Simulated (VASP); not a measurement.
Here is a VASP 6.6.1 calculation.

Contents of INCAR:

```
SYSTEM = AlRu
PREC = Accurate ; ENCUT = 500
EDIFF = 1E-6 ; ISMEAR = 0
SIGMA = 0.15 ; LREAL = .FALSE.
LASPH = .TRUE. ; NELM = 120
ALGO = Normal ; ISIF = 2
LWAVE = .FALSE. ; LCHARG = .TRUE.
GGA = PE ; LELF = .TRUE.
LVHAR = .TRUE. ; NBANDS = 25
GGA_COMPAT = .FALSE.
```

KPOINTS

```
regular mesh
0
G
  18 18 18
  0 0 0
```

Contents of POSCAR:

```
AlRu
1.0
   -3.0040847246      0.0000000000     -3.0040847246
    0.0000000000     -3.0040847246     -3.0040847246
   -3.0040847246     -3.0040847246      0.0000000000
Al Ru
2 2
Direct
    0.5000000000      0.5000000000      0.5000000000
    0.0000000000      0.0000000000      0.0000000000
    0.2687245052      0.2312754948      0.2687245052
    0.7312754948      0.7687245052      0.7312754948
```

Potentials or basis: VASP PAW PBE potentials, release 64 (Al, Ru_pv).

Launch:

```bash
$ cat potpaw_PBE.64/Al/POTCAR potpaw_PBE.64/Ru_pv/POTCAR > POTCAR
$ mpirun -np 1 vasp_std > vasp.out
```

Q: What does it give for the pressure?

A: 1.9 GPa.

Q: Predict the largest force.

A: 1.402 eV/Å.

Forces in eV/Å, atoms in the order of the input:
```
Al   0.000  0.000  0.000
Al   0.000  0.000  0.000
Ru   1.402  0.000  0.000
Ru  -1.402  0.000  0.000
```

Caveat: the cell differs from its parent crystal (atoms displaced along a vibrational mode); forces of over 1 eV/Å act on the atoms, so gaps and moduli don't describe the material at rest.

Timing: the PBE single point behind this (4 atoms in its input) took 4.4 min on one MPI rank of virtual AMD Turin. The host was shared, so the time is rough.
